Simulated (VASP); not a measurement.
# Y2LuN3 (Pmmm) in VASP: notebook

Y2LuN3 is run at these levels: PBE; tasks: single point.

Everything below comes from runs of VASP 6.6.1. Logs are shortened: lines on timing, memory, paths and dates and some standing lists are left out, and cuts for length are marked.

## Step 1: The cell of the first run

Symmetry: Pmmm, No. 47, orthorhombic system. Conventional cell: a = 4.351 Å, b = 5.104 Å, c = 5.351 Å, α = 90.00°, β = 90.00°, γ = 90.00°. Y (site symmetry mmm) has 6 N at 2.18 to 2.81 Å and 2 Y at 2.68 Å within 2.9 Å. Within 3.5 Å of Y (site symmetry mmm) lie 2 Lu at 2.55 Å and 2 Y at 2.68 Å and 4 N at 3.45 Å. Lu (site symmetry mmm) has 2 Y at 2.55 Å and 4 N at 2.92 Å within 3.4 Å. N (site symmetry 2mm) has 2 N at 1.99 to 2.36 Å within 2.6 Å. Within 2.9 Å of N (site symmetry mmm) lie 2 Y at 2.18 Å and 4 N at 2.74 Å.

The cell was generated, and may not be a known phase.

## Step 2: Single point, PBE

INCAR reads:

```
SYSTEM = Y2LuN3
PREC = Accurate
ENCUT = 520
EDIFF = 1E-6
ISMEAR = 0
SIGMA = 0.1
LREAL = .FALSE.
LASPH = .TRUE.
NELM = 60
ALGO = Normal
ISIF = 2
LWAVE = .FALSE.
LCHARG = .TRUE.
GGA = PE
LELF = .TRUE.
LVHAR = .TRUE.
NBANDS = 40
```

KPOINTS reads:

```
regular mesh
0
G
  4 4 4
  0 0 0
```

POSCAR reads:

```
Y2LuN3
1.0
    4.3511283400      0.0000000000      0.0000000000
    0.0000000000      5.1035555200      0.0000000000
    0.0000000000      0.0000000000      5.3509656000
Y Lu N
2 1 3
Direct
    0.5000000000      0.0000000000      0.0000000000
    0.5000000000      0.0000000000      0.5000000000
    0.5000000000      0.5000000000      0.5000000000
    0.2288667400      0.5000000000      0.0000000000
    0.7711332600      0.5000000000      0.0000000000
    0.0000000000      0.0000000000      0.0000000000
```

Potentials or basis: VASP PAW PBE potentials, release 64 (Y_sv, Lu, N).

Started as:

```console
cat potpaw_PBE.64/Y_sv/POTCAR potpaw_PBE.64/Lu/POTCAR potpaw_PBE.64/N/POTCAR > POTCAR
mpirun -np 1 vasp_std > vasp.out
```

OUTCAR:

```text
SYSTEM = Y2LuN3
   PREC = Accurate
   ENCUT = 520
   EDIFF = 1E-6
   ISMEAR = 0
   LREAL = .FALSE.
   LASPH = .TRUE.
   NELM = 60
   ISIF = 2
   GGA = PE

 ion  position               nearest neighbor table
   1  0.500  0.000  0.000-   6 2.18   6 2.18   2 2.68   2 2.68   5 2.81   4 2.81   5 2.81   4 2.81
                             3 3.70   3 3.70   3 3.70   3 3.70
   2  0.500  0.000  0.500-   3 2.55   3 2.55   1 2.68   1 2.68
   3  0.500  0.500  0.500-   2 2.55   2 2.55   1 3.70   1 3.70   1 3.70   1 3.70
   4  0.229  0.500  0.000-   1 2.81   1 2.81
   5  0.771  0.500  0.000-   1 2.81   1 2.81
   6  0.000  0.000  0.000-   1 2.18   1 2.18

  LATTYP: Found a simple orthorhombic cell.
 ALAT       =     4.3511283400
 B/A-ratio  =     1.1729269103
 C/A-ratio  =     1.2297880416

  Lattice vectors:

 A1 = (   4.3511283400,   0.0000000000,   0.0000000000)
 A2 = (   0.0000000000,   5.1035555200,   0.0000000000)
 A3 = (   0.0000000000,   0.0000000000,   5.3509656000)

Analysis of symmetry for initial positions (statically):
=====================================================================
 Subroutine PRICEL returns:
 Original cell was already a primitive cell.

 Routine SETGRP: Setting up the symmetry group for a
 simple orthorhombic supercell.

 Subroutine GETGRP returns: Found  8 space group operations
 (whereof  8 operations were pure point group operations)
 out of a pool of  8 trial point group operations.

The static configuration has the point symmetry D_2h.

Analysis of symmetry for dynamics (positions and initial velocities):
=====================================================================
 Subroutine PRICEL returns:
 Original cell was already a primitive cell.

 Routine SETGRP: Setting up the symmetry group for a
 simple orthorhombic supercell.

 Subroutine GETGRP returns: Found  8 space group operations
 (whereof  8 operations were pure point group operations)
 out of a pool of  8 trial point group operations.

The dynamic configuration has the point symmetry D_2h.

 Subroutine INISYM returns: Found  8 space group operations
 (whereof  8 operations are pure point group operations),
 and found     1 'primitive' translations

----------------------------------------------------------------------------------------

                                     Primitive cell

  volume of cell :     118.8247

  direct lattice vectors                    reciprocal lattice vectors
     4.351128340  0.000000000  0.000000000     0.229825443  0.000000000  0.000000000
     0.000000000  5.103555520  0.000000000     0.000000000  0.195941828  0.000000000
     0.000000000  0.000000000  5.350965600     0.000000000  0.000000000  0.186882158

  length of vectors
     4.351128340  5.103555520  5.350965600     0.229825443  0.195941828  0.186882158

  position of ions in fractional coordinates (direct lattice)
     0.500000000  0.000000000  0.000000000
     0.500000000  0.000000000  0.500000000
     0.500000000  0.500000000  0.500000000
     0.228866740  0.500000000  0.000000000
     0.771133260  0.500000000  0.000000000
     0.000000000  0.000000000  0.000000000

  ion indices of the primitive-cell ions
   primitive index   ion index
                 1           1
                 2           2
                 3           3
                 4           4
                 5           5
                 6           6

----------------------------------------------------------------------------------------

 KPOINTS: regular mesh

Automatic generation of k-mesh.
 Grid dimensions read from file:
 generate k-points for:    4    4    4

 Generating k-lattice:

  Cartesian coordinates                     Fractional coordinates (reciprocal lattice)
     0.057456361  0.000000000  0.000000000     0.250000000  0.000000000  0.000000000
     0.000000000  0.048985457  0.000000000     0.000000000  0.250000000  0.000000000
     0.000000000  0.000000000  0.046720540     0.000000000  0.000000000  0.250000000

  Length of vectors
     0.057456361  0.048985457  0.046720540

  Shift w.r.t. Gamma in fractional coordinates (k-lattice)
     0.000000000  0.000000000  0.000000000

 Subroutine IBZKPT returns following result:
 ===========================================

 Found     27 irreducible k-points:

 Following reciprocal coordinates:
            Coordinates               Weight
  0.000000  0.000000  0.000000      1.000000
  0.250000  0.000000  0.000000      2.000000
  0.500000  0.000000  0.000000      1.000000
  0.000000  0.250000  0.000000      2.000000
  0.250000  0.250000  0.000000      4.000000
  0.500000  0.250000  0.000000      2.000000
[... 16 lines left out ...]
  0.250000  0.250000  0.500000      4.000000
  0.500000  0.250000  0.500000      2.000000
 [... further k-points ...]
   k-points           NKPTS =     27   k-points in BZ     NKDIM =     27   number of bands    NBANDS=     40
   number of dos      NEDOS =    301   number of ions     NIONS =      6
   total plane-waves  NPLWV =  51200
   dimension x,y,z NGX =    32 NGY =   40 NGZ =   40
   dimension x,y,z NGXF=    64 NGYF=   80 NGZF=   80
   ions per type =               2   1   3
   NGX,Y,Z   is equivalent  to a cutoff of  12.23, 13.03, 12.43 a.u.
   NGXF,Y,Z  is equivalent  to a cutoff of  24.45, 26.06, 24.85 a.u.
 SYSTEM =  Y2LuN3
   PREC   = accura    normal or accurate (medium, high low for compatibility)
   ISTART =      0    job   : 0-new  1-cont  2-samecut
   ICHARG =      2    charge: 1-file 2-atom 10-const
   ISPIN  =      1    spin polarized calculation?
   LNONCOLLINEAR =      F non collinear calculations
   LSORBIT =      F    spin-orbit coupling
   LASPH  =      T    aspherical Exc in radial PAW
   ENCUT  =  520.0 eV  38.22 Ry    6.18 a.u.   8.09  9.49  9.95*2*pi/ulx,y,z
   NELM   =     60;   NELMIN=  2; NELMDL= -5     # of ELM steps
   EDIFF  = 0.1E-05   stopping-criterion for ELM
   LREAL  =      F    real-space projection
   EDIFFG = 0.1E-04   stopping-criterion for IOM
   NSW    =      0    number of steps for IOM
   IBRION =     -1    ionic relax: 0-MD 1-quasi-New 2-CG
   NFREE  =      0    steps in history (QN), initial steepest desc. (CG)
   ISIF   =      2    stress and relaxation
   ISYM   =      2    0-nonsym 1-usesym 2-fastsym
   POTIM  = 0.5000    time-step for ionic-motion
   TEBEG  =    0.0;   TEEND  =   0.0 temperature during run
   PSTRESS=    0.0 pullay stress
   NELECT =      62.0000    total number of electrons
   NUPDOWN=      -1.0000    fix difference up-down
   EMIN   =  10.00;   EMAX   =-10.00  energy-range for DOS
   EFERMI =   0.00;   METHOD = LEGACY
   ISMEAR =     0;   SIGMA  =   0.10  broadening in eV -4-tet -1-fermi 0-gaus
   EFERMI_NEDOS =   21; number of points for ismear=-14 and -15
   IALGO  =     38    algorithm
   IMIX   =      4    mixing-type and parameters
     AMIX     =   0.40;   BMIX     =  1.00
     AMIX_MAG =   1.60;   BMIX_MAG =  1.00
  volume/ion in A,a.u.               =      19.80       133.64
  Fermi-wavevector in a.u.,A,eV,Ry     =   1.317963  2.490588 23.633667  1.737025
  Thomas-Fermi vector in A             =   2.447966
   LORBIT       =      0    0 simple, 1 ext, 2 COOP (PROOUT), +10 PAW based schemes
   GGA     = PE    functional components
   LHFCALC =     F    Hartree Fock is set to
   AEXX    =    0.0000 exact exchange contribution
   IVDW    =     0    specifies the selected vdW correction
   LEPSILON=     F    determine dielectric tensor
   LRPA    =     F    only Hartree local field effects (RPA)
 non-spin polarized calculation
 Gauss-broadening in eV      SIGMA  =   0.10
  energy-cutoff  :      520.00
  volume of cell :      118.82
 maximum number of plane-waves:      3244
   NGX = 17   NGY = 19   NGZ = 19

 number of electron      62.0000021 magnetization

 Free energy of the ion-electron system (eV)
  ---------------------------------------------------
  ext. energy  EPLUGINS =         0.00000000
  ---------------------------------------------------
  free energy    TOTEN  =       -31.16267498 eV

  energy without entropy =      -31.12147964  energy(sigma->0) =      -31.14207731

 E-fermi :   2.3516     XC(G=0):  -9.9218

 val. band max:        2.3479801132   @ k =   0.0000   0.2500   0.5000
 cond. band min:       2.3595054248   @ k =   0.2500   0.0000   0.2500
 fundamental gap:      0.0115253116
 Fermi energy:         2.3515730525

 k-point     1 :       0.0000    0.0000    0.0000
  band No.  band energies     occupation
      1     -54.0629      2.00000
      2     -40.4182      2.00000
      3     -39.0555      2.00000
      4     -25.5790      2.00000
      5     -24.7735      2.00000
      6     -24.5308      2.00000
[... 32 lines left out ...]
     39       6.8895      0.00000
     40       7.1845      0.00000

 k-point     2 :       0.2500    0.0000    0.0000
  band No.  band energies     occupation
      1     -54.0628      2.00000
      2     -40.4174      2.00000
      3     -39.0538      2.00000
      4     -25.5779      2.00000
      5     -24.7830      2.00000
      6     -24.5300      2.00000
[... 32 lines left out ...]
     39       7.0497      0.00000
     40       7.3401      0.00000

 k-point     3 :       0.5000    0.0000    0.0000
  band No.  band energies     occupation
      1     -54.0627      2.00000
      2     -40.4166      2.00000
      3     -39.0521      2.00000
      4     -25.5768      2.00000
      5     -24.7924      2.00000
      6     -24.5291      2.00000
[... 32 lines left out ...]
     39       7.2036      0.00000
     40       7.2892      0.00000

 k-point     4 :       0.0000    0.2500    0.0000
  band No.  band energies     occupation
      1     -54.0623      2.00000
      2     -40.4296      2.00000
      3     -39.0558      2.00000
      4     -25.3336      2.00000
      5     -24.7685      2.00000
      6     -24.5219      2.00000
[... 32 lines left out ...]
     39       6.5462      0.00000
     40       6.7041      0.00000
[... 772 lines left out ...]
     39       5.1053      0.00000
     40       5.3598      0.00000

 k-point    23 :       0.2500    0.2500    0.5000
  band No.  band energies     occupation
      1     -54.0622      2.00000
      2     -40.3839      2.00000
      3     -39.1171      2.00000
      4     -25.3318      2.00000
      5     -24.7774      2.00000
      6     -24.5228      2.00000
[... 32 lines left out ...]
     39       5.4051      0.00000
     40       5.5548      0.00000

 k-point    24 :       0.5000    0.2500    0.5000
  band No.  band energies     occupation
      1     -54.0620      2.00000
      2     -40.3832      2.00000
      3     -39.1153      2.00000
      4     -25.3308      2.00000
      5     -24.7867      2.00000
      6     -24.5218      2.00000
[... 32 lines left out ...]
     39       5.2505      0.00000
     40       5.4900      0.00000

 [... further k-points ...]

------------------------ aborting loop because EDIFF is reached ----------------------------------------

  FORCE on cell =-STRESS in cart. coord.  units (eV):
  Direction    XX          YY          ZZ          XY          YZ          ZX
  --------------------------------------------------------------------------------------
  -------------------------------------------------------------------------------------
  Total       -6.8334184      8.4519210     -2.5070376      0.0000000      0.0000000      0.0000000
  in kB      -92.1386196    113.9617521    -33.8037227      0.0000000      0.0000000      0.0000000
  external PRESSURE =      -3.9935300 kB  Pullay stress =       0.0000000 kB

 VOLUME and BASIS-vectors are now :
 -----------------------------------------------------------------------------
  energy-cutoff  :      520.00
  volume of cell :      118.82
      direct lattice vectors                 reciprocal lattice vectors
     4.351128340  0.000000000  0.000000000     0.229825443  0.000000000  0.000000000
     0.000000000  5.103555520  0.000000000     0.000000000  0.195941828  0.000000000
     0.000000000  0.000000000  5.350965600     0.000000000  0.000000000  0.186882158

 POSITION                                       TOTAL-FORCE (eV/Angst)
 -----------------------------------------------------------------------------------
      2.17556      0.00000      0.00000         0.000000      0.000000      0.000000
      2.17556      0.00000      2.67548         0.000000      0.000000      0.000000
      2.17556      2.55178      2.67548         0.000000      0.000000      0.000000
      0.99583      2.55178      0.00000        -2.356548      0.000000      0.000000
      3.35530      2.55178      0.00000         2.356548     -0.000000     -0.000000
      0.00000      0.00000      0.00000         0.000000      0.000000      0.000000
 -----------------------------------------------------------------------------------
    total drift:                                0.000000      0.000000     -0.000000

  FREE ENERGIE OF THE ION-ELECTRON SYSTEM (eV)
  ---------------------------------------------------
  free  energy   TOTEN  =       -31.1626749805 eV

  energy  without entropy=      -31.1214796383  energy(sigma->0) =      -31.14207731
```

It took 1.8 min on 1 thread of Intel Xeon 6975P-C (Granite Rapids), shared host; peak memory 0.31 GiB.

What came out:

| Item | Value |
| --- | --- |
| Free energy | -31.1627 eV |
| Pressure | -0.4 GPa |
| Largest force | 2.357 eV/Å |
| Band gap on the k mesh | zero (bands 31 and 32 overlap by 1.94 eV) |

Forces in eV/Å, atoms in the order of the input:
```
Y    0.000  0.000  0.000
Y    0.000  0.000  0.000
Lu   0.000  0.000  0.000
N   -2.357  0.000  0.000
N    2.357  0.000  0.000
N    0.000  0.000  0.000
```

Caveat: the k points lie up to 0.36 Å⁻¹ apart, too coarse for converged energies and pressures of a metal; spin-orbit coupling is left out, which moves the levels of the heavy elements; forces of over 1 eV/Å act on the atoms, so gaps and moduli don't describe the material at rest.

## Step 3: Single point, PBE

This run uses another cell than the first one, of 28.39 Å³/atom.

INCAR reads:

```
PREC = Accurate
ENCUT = 520
EDIFF = 1E-7
ISMEAR = 0
SIGMA = 0.1
LREAL = False
LASPH = True
NELM = 80
ALGO = Normal
ISIF = 2
LWAVE = False
LCHARG = False
GGA = PE
NBANDS = 40
```

KPOINTS reads:

```
Automatic mesh
0
Gamma
  4 4 4
```

POSCAR reads:

```
Y2LuN3
1.0
    4.0967346585      0.0000000000      0.0000000000
    0.0000000000      6.4227474392      0.0000000000
    0.0000000000      0.0000000000      6.4737565967
Y Lu N
2 1 3
Direct
    0.5000000000      0.0000000000      0.0000000000
    0.5000000000      0.0000000000      0.5000000000
    0.5000000000      0.5000000000      0.5000000000
    0.1360539747      0.5000000000      0.0000000000
    0.8639460253      0.5000000000      0.0000000000
    0.0000000000      0.0000000000      0.0000000000
```

Potentials or basis: VASP PAW PBE potentials, release 64 (Y_sv, Lu, N).

Started as:

```console
cat potpaw_PBE.64/Y_sv/POTCAR potpaw_PBE.64/Lu/POTCAR potpaw_PBE.64/N/POTCAR > POTCAR
mpirun -np 1 vasp_std > vasp.out
```

Wall time 2.8 min (1 thread of Intel Xeon 6975P-C (Granite Rapids), shared host); peak memory 0.36 GiB.

The run converged. Its results:

* Free energy: -37.6874 eV
* Pressure: 0.5 GPa
* Largest force: 1.452 eV/Å
* Band gap on the k mesh: zero (bands 31 and 32 overlap by 1.00 eV)

Forces on the atoms (eV/Å):
```
Y    0.000  0.000  0.000
Y    0.000  0.000  0.000
Lu   0.000  0.000  0.000
N    1.452  0.000  0.000
N   -1.452  0.000  0.000
N    0.000  0.000  0.000
```

Stress tensor (GPa, compression positive):
```
1.43 0.00 0.00
0.00 0.05 0.00
0.00 0.00 0.04
```

Levels at points of the mesh, in eV from the Fermi level:
```csv
k point,band 29,band 30,band 31,band 32,band 33,band 34
"(0.00, 0.00, 0.00)",-0.78,-0.71,-0.16,0.33,0.85,0.97
"(0.50, 0.00, 0.00)",-1.90,-0.55,-0.34,-0.33,0.14,0.49
"(0.00, 0.50, 0.00)",-0.76,-0.10,-0.02,0.79,0.84,0.91
"(0.50, 0.50, 0.00)",-1.21,-0.42,-0.21,-0.15,-0.09,0.52
"(0.00, 0.00, 0.50)",-0.08,0.11,0.16,0.49,0.54,0.80
"(0.50, 0.00, 0.50)",-1.82,-0.71,-0.26,0.10,0.46,0.71
"(0.00, 0.50, 0.50)",-0.23,-0.19,0.68,0.75,0.78,0.80
"(0.50, 0.50, 0.50)",-1.20,-0.30,-0.22,0.12,0.27,0.91
```

Caveat: the k points lie up to 0.38 Å⁻¹ apart, too coarse for converged energies and pressures of a metal; the standard files for N, O and F lose accuracy on very short bonds; spin-orbit coupling is left out, which moves the levels of the heavy elements; forces of over 1 eV/Å act on the atoms, so gaps and moduli don't describe the material at rest.

The gap in the log of VASP goes by the Fermi energy; the results here count the filled bands.